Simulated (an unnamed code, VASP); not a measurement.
InGaP2 in VASP and in the unnamed code

INCAR

```
PREC = Accurate
ENCUT = 500
EDIFF = 1E-6
ISMEAR = 0
SIGMA = 0.01
LREAL = F
LASPH = T
NELM = 120
ALGO = Normal
ISIF = 2
LWAVE = F
LCHARG = F
GGA = PE
NBANDS = 26
GGA_COMPAT = F
```

File KPOINTS:

```
regular mesh
0
Gamma
  6 6 4
```

Contents of POSCAR:

```
InGaP2
1.0
    4.1234040773      0.0000000000      0.0000000000
    0.0000000000      4.1234040773      0.0000000000
    0.0000000000      0.0000000000      5.8726027939
Ga P In
1 2 1
Direct
    0.0000000000      0.0000000000      0.0000000000
    0.0000000000      0.5000000000      0.2291933904
    0.5000000000      0.0000000000      0.7708066096
    0.5000000000      0.5000000000      0.5000000000
```

Input for the unnamed code:

```yaml
crystal:
  lattice:
    - [4.1234040773, 0.0, 0.0]
    - [0.0, 4.1234040773, 0.0]
    - [0.0, 0.0, 5.8726027939]
  atoms:
    - { symbol: Ga, position: [0.0, 0.0, 0.0] }
    - { symbol: P, position: [0.0, 0.5, 0.2291933904] }
    - { symbol: In, position: [0.5, 0.5, 0.5] }
    - { symbol: P, position: [0.5, 0.0, 0.7708066096] }
kpoints:
  mp_grid: { grid: [6, 6, 4] }
hamiltonian:
  xc: pbe
scf:
  occupations: { method: fixed }
  n_extra_bands: 5
output:
  forces: true
  stress: true
  eigenvalues: true
```

Alike in both runs: task single point; functional PBE; k mesh 6 × 6 × 4; no spin polarisation.

|  | VASP | unnamed code |
| --- | --- | --- |
| version | VASP 6.6.1 | unnamed code |
| potentials or method | VASP PAW PBE potentials, release 64 (Ga_d, P, In_d) | plane waves, PAW |
| plane-wave cutoff (eV) | 500 | 420 |
| occupations | gaussian, width 0.01 eV | fixed |
| valence electrons in the cell | 36 | 36 |

VASP gave:

```
gap on the k mesh at the Fermi level (eV) : 0.40
pressure (GPa)                            : -3.4
rms of the force components (eV/Å)        : 0.022
```

Q: Estimate the unnamed code's values.

A: gap on the k mesh at the Fermi level (eV): 0.40; pressure (GPa): -3.4; rms of the force components (eV/Å): 0.021.

Time and hardware:

|  | VASP | unnamed code |
| --- | --- | --- |
| wall time | not given | 4.2 s |
| run on | 1 core | 2 threads |
| processor | Intel Xeon 6975P-C (Granite Rapids) | Arm Neoverse V1 |
| launch command | `mpirun -np 1 vasp_std > vasp.out` | `dft run input.yaml --threads 2 --pin off --max-ram 2764MiB --backend cpu --events-out ev --progress --plain --runs-dir out` |

Each time is that of a single run on a shared host, so it is rough. A run may also have computed things that aren't shown. The unnamed code was a development build. These times show the scale of the cost.
